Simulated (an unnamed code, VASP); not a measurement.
## Ru: VASP beside the unnamed code

```
CELL_PARAMETERS angstrom
2.15674 1.24519 1.76318
-2.15674 1.24519 1.76318
0.00000 -2.49039 1.76318
ATOMIC_POSITIONS crystal
Ru 0.24997 0.24997 0.24997
Ru 0.75003 0.75003 0.75003
```

Alike in both runs: functional PBE; k mesh 6 × 6 × 6; occupations gaussian, width 0.1 eV; no spin polarisation.

The unnamed code relaxed the structure, and its values are those at the end. VASP's run is a single point on that final structure, the one shown.

|  | VASP | unnamed code |
| --- | --- | --- |
| version | VASP 6.6.1 | unnamed code |
| potentials or method | VASP PAW PBE potentials, release 64 (Ru_pv) | scalar-relativistic, plane waves, PAW |
| plane-wave cutoff (eV) | 520 | 420 |
| valence electrons in the cell | 28 | 32 |

The unnamed code gave:

* gap on the k mesh at the Fermi level (eV): none
* pressure (GPa): 0.1

Task: Which values does VASP return?

Result: gap on the k mesh at the Fermi level (eV): none; pressure (GPa): 0.0.

A gap of «none» marks a metal or a gap that the smearing closes. VASP's potentials hold 28 valence electrons a cell and the unnamed code's 32, so a difference there can come from the potentials and not from the codes.
